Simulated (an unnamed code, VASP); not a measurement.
GdB in VASP and in the unnamed code

INCAR

```
PREC = Accurate
ENCUT = 520
EDIFF = 1E-6
ISMEAR = 0
SIGMA = 0.05
LREAL = F
LASPH = T
NELM = 150
ALGO = Normal
ISIF = 2
LWAVE = F
LCHARG = T
ISPIN = 2
MAGMOM = 7.86 0.42
LORBIT = 11
LMAXMIX = 6
LDAU = T
LDAUTYPE = 2
LDAUL = 3 -1
LDAUU = 6 0
LDAUJ = 0 0
LDAUPRINT = 1
GGA = PE
LELF = T
LVHAR = T
NBANDS = 22
```

File KPOINTS:

```
regular mesh
0
Gamma
  10 10 10
```

File POSCAR:

```
GdB
1.0
    0.0000000000      2.7279873406      2.7279873406
    2.7279873406      0.0000000000      2.7279873406
    2.7279873406      2.7279873406      0.0000000000
Gd B
1 1
Direct
    0.5000000000      0.5000000000      0.5000000000
    0.0000000000      0.0000000000      0.0000000000
```

Input for the unnamed code:

```yaml
crystal:
  lattice:
    - [0.0, 2.7279873406, 2.7279873406]
    - [2.7279873406, 0.0, 2.7279873406]
    - [2.7279873406, 2.7279873406, 0.0]
  atoms:
    - { symbol: Gd, position: [0.5, 0.5, 0.5], spin: 7.86 }
    - { symbol: B, position: [0.0, 0.0, 0.0] }
basis:
  ecutwfc: 420
  ecutrho_ratio: 4
kpoints:
  mp_grid: { grid: [10, 10, 10] }
hamiltonian:
  xc: pbe
  hubbard:
    sites:
      - { species: Gd, l: f, u_eff: 6.0, starting_ns: start.occupation_matrices }
    ns_hold: { iters: 6 }
scf:
  occupations: { method: gaussian, width: 0.05 }
  lower_state_search: "off"
output:
  forces: true
  stress: true
  eigenvalues: true
  populations: true
  hubbard: { sites: [{ species: Gd, l: f }] }
magnetization:
  spin_polarized: true
```

Alike in both runs: task single point; functional PBE; k mesh 10 × 10 × 10; occupations gaussian, width 0.05 eV; collinear spin; Hubbard terms Gd f U = 6.0 eV.

```csv
,VASP,unnamed code
version,VASP 6.6.1,unnamed code
potentials or method,"VASP PAW PBE potentials, release 64 (Gd, B)","scalar-relativistic, plane waves, PAW"
plane-wave cutoff (eV),520,420
valence electrons in the cell,21,21
```

The unnamed code gave:

| Property | Result |
| --- | --- |
| gap on the k mesh at the Fermi level (eV) | none |
| pressure (GPa) | -1.4 |
| net moment per atom (μB) | 4.02 |
| size of the moment on the site where the two differ most (μB) | 0.38 |

Estimate VASP's values.

gap on the k mesh at the Fermi level (eV): none; pressure (GPa): -1.1; net moment per atom (μB): 4.02; size of the moment on the site where the two differ most (μB): 0.22.

Site moments also hang on the region over which each program counts them. The programs project onto different local orbitals, so the same U acts differently, and such runs can settle in different states. A gap of «none» marks a metal or a gap that the smearing closes. The unnamed code's warnings: filled band counts differ across k points.

Neither program's run includes spin-orbit coupling.

How long it took:

- unnamed code: 3.9 s of wall time on 2 threads of an Arm Neoverse V2, started by `dft run input.yaml --threads 2 --pin off --max-ram 2662MiB --backend cpu --events-out ev --progress --plain --runs-dir out`.

Each time is that of a single run on a host shared with other jobs, which can slow it. A run may also have computed things that aren't shown. The unnamed code was a development build. These times show the scale of the cost.
